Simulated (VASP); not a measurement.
Wanted: the native input for a VASP 6.6.1 run.

| Item | Value |
| --- | --- |
| Task | single point |
| Functional | r2SCAN |
| Potentials or basis | VASP PAW PBE potentials, release 64 (Ni, O) |
| Cutoff | 660 eV |
| k mesh | 6 × 6 × 6 |
| Occupations | gaussian, width 0.1 eV |
| Spin | collinear spin, ferromagnetic start |
| Starting moments | [2.0, 0.0] μB |
| Dipole correction | no |
| Further INCAR settings | ALGO = Normal; EDIFF = 1e-06; NBANDS = 19 |

Crystal: NiO.

```xyz
2
Lattice="2.6498 0.0000 0.0000 0.0000 2.6498 0.0000 0.0000 0.0000 2.6498" Properties=species:S:1:pos:R:3 pbc="T T T"
Ni    0.0000    0.0000    0.0000
O     1.3249    1.3249    1.3249
```

One way to write it, as run:

POSCAR

```
NiO
1.0
    2.6497852425      0.0000000000      0.0000000000
    0.0000000000      2.6497852425      0.0000000000
    0.0000000000      0.0000000000      2.6497852425
Ni O
1 1
Direct
    0.0000000000      0.0000000000      0.0000000000
    0.5000000000      0.5000000000      0.5000000000
```

INCAR.step1

```
SYSTEM = NiO
PREC     = Accurate       ! precision mode
ENCUT    = 660            ! plane-wave cutoff, eV
ISMEAR   = 0              ! smearing method
SIGMA    = 0.1            ! smearing width, eV
LREAL    = .False.        ! projectors in reciprocal space
LASPH    = .True.         ! aspherical terms in the spheres
NELM     = 200            ! most SCF steps
ISPIN    = 2              ! spin polarisation
MAGMOM   = 2 0            ! initial moments
LMAXMIX  = 4              ! l up to which the mixer works
NBANDS   = 19             ! bands
GGA      = PE             ! functional
ALGO     = Normal         ! electronic algorithm
EDIFF    = 1E-5           ! SCF threshold, eV
LWAVE    = .True.         ! write WAVECAR
LCHARG   = .False.        ! write CHGCAR
GGA_COMPAT= .False.
```

INCAR.step2

```
SYSTEM = NiO
PREC     = Accurate       ! precision mode
ENCUT    = 660            ! plane-wave cutoff, eV
EDIFF    = 1E-6           ! SCF threshold, eV
ISMEAR   = 0              ! smearing method
SIGMA    = 0.1            ! smearing width, eV
LREAL    = .False.        ! projectors in reciprocal space
LASPH    = .True.         ! aspherical terms in the spheres
NELM     = 200            ! most SCF steps
ALGO     = Normal         ! electronic algorithm
ISIF     = 2              ! what is computed and relaxed
LWAVE    = .False.        ! write WAVECAR
LCHARG   = .True.         ! write CHGCAR
ISPIN    = 2              ! spin polarisation
MAGMOM   = 2 0            ! initial moments
LORBIT   = 11             ! projections on sites
LMAXMIX  = 4              ! l up to which the mixer works
METAGGA  = R2SCAN         ! meta-GGA
LMIXTAU  = .True.       
LELF     = .True.         ! ELF
LVHAR    = .True.       
NBANDS   = 19             ! bands
ISTART   = 1            
GGA_COMPAT= .False.
```

KPOINTS

```
regular mesh
0
Gamma
  6 6 6
  0 0 0
```

Potentials or basis: VASP PAW PBE potentials, release 64 (Ni, O).

The run is started by

```bash
$ cat potpaw_PBE.64/Ni/POTCAR potpaw_PBE.64/O/POTCAR > POTCAR
$ cp INCAR.step1 INCAR
$ mpirun -np 1 vasp_std > vasp.out
$ cp INCAR.step2 INCAR
$ mpirun -np 1 vasp_std > vasp.out
```

It gave:

The pressure is -13.3 GPa and the band gap on the k mesh is zero (filled and empty bands overlap). The net moment is 2.00 μB per cell and the site moments are Ni +1.49; O +0.49 μB. The valence electrons inside the program's atomic spheres are Ni 8.82; O 4.92.

Caveat: the k points lie up to 0.40 Å⁻¹ apart, too coarse for converged energies and pressures of a metal; the PAW data sets were made with another functional, which shifts forces and pressure a little; a cell with one magnetic atom can't hold antiferromagnetic order, which such compounds often take; semilocal functionals often make such compounds metallic where correlation or magnetic order opens a gap, which also shifts bond lengths.

It took 73 s on 1 thread of Intel(R) Xeon(R) Processor (Emerald Rapids), on a shared host, peak memory 0.16 GiB.
